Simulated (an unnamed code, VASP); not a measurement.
## Li2O: VASP beside the unnamed code

Contents of INCAR:

```
SYSTEM = Li2O
PREC = Accurate
ENCUT = 750
EDIFF = 1E-6
ISMEAR = -1
SIGMA = 0.03
LREAL = .FALSE.
LASPH = .TRUE.
NELM = 120
ALGO = Normal
ISIF = 2
LWAVE = .FALSE.
LCHARG = .FALSE.
GGA = PS
NBANDS = 13
GGA_COMPAT = .FALSE.
```

File KPOINTS:

```
Automatic mesh
0
G
  9 9 9
  0 0 0
```

Contents of POSCAR:

```
Li2O
1.0
    0.0461900000      2.3325950000      2.3325950000
    2.3325950000      0.0461900000      2.3325950000
    2.3325950000      2.3325950000      0.0461900000
Li O
2 1
Direct
    0.2500000000      0.2500000000      0.2500000000
    0.7500000000      0.7500000000      0.7500000000
    0.0000000000      0.0000000000      0.0000000000
```

Input for the unnamed code:

```yaml
crystal:
  lattice:
    - [0.04619, 2.332595, 2.332595]
    - [2.332595, 0.04619, 2.332595]
    - [2.332595, 2.332595, 0.04619]
  atoms:
    - { symbol: Li, position: [0.25, 0.25, 0.25] }
    - { symbol: Li, position: [0.75, 0.75, 0.75] }
    - { symbol: O, position: [0.0, 0.0, 0.0] }
kpoints:
  mp_grid: { grid: [9, 9, 9] }
  band_path:
    path:
      - [0.0, 0.0, 0.0]
      - [0.5, 0.5, 0.5]
      - [0.2451701269, 0.5, 0.7548298731]
      - [-0.2451701269, 0.2451701269, 0.5]
      - [0.0, 0.0, 0.5]
      - [0.0, 0.0, 0.0]
      - [-0.3725850634, 0.0, 0.3725850634]
      - [0.0, 0.3725850634, 0.6274149366]
      - [0.0, 0.5, 0.5]
    npoints: 5
scf:
  occupations: { method: fermi_dirac, width: 0.03 }
hamiltonian:
  xc: pbesol
  pseudopotentials: { kind: all_electron, lapw: { basis_error: 0.0005 } }
output:
  forces: true
  stress: true
  eigenvalues: true
```

Change from the starting cell: equal xy, yz and zx shear strains of +2 %.

Alike in both runs: task single point; functional PBEsol; k mesh 9 × 9 × 9; occupations fermi-dirac, width 0.03 eV; no spin polarisation.

|  | VASP | unnamed code |
| --- | --- | --- |
| version | VASP 6.6.1 | unnamed code |
| potentials or method | VASP PAW PBE potentials, release 64 (Li_sv, O), cutoff 750 eV | all-electron LAPW, scalar-relativistic |

```tsv
	VASP	unnamed code	unnamed code less VASP
gap on the k mesh at the Fermi level (eV)	4.90	4.91	+0.007
pressure (GPa)	-1.9	-2.0	-0.17
traceless stress, the component that is largest in VASP (GPa)	-1.06	-1.03	+0.029
rms of the force components (eV/Å)	0.002	0.005	+0.0024
```

VASP's potentials were made for PBE, not for PBEsol. Atom by atom the forces differ by 0.002 eV/Å (rms over components). The unnamed code ran all-electron here, and VASP with PAW potentials.

How long it took:

|  | VASP | unnamed code |
| --- | --- | --- |
| wall time | not given | 13 s |
| run on | 1 core | 1 thread |
| processor | Intel Xeon Platinum 8259CL (Skylake/Cascade Lake) | Arm Neoverse V1 |
| launch command | `mpirun -np 1 vasp_std > vasp.out` | `dft run input.yaml --threads 1 --pin off --max-ram 4096MiB --backend cpu --events-out ev --progress --plain --runs-dir out` |

Each run was timed once on a shared host, so it is rough. A run may also have computed things that aren't shown. The unnamed code was a development build. These times show the scale of the cost.
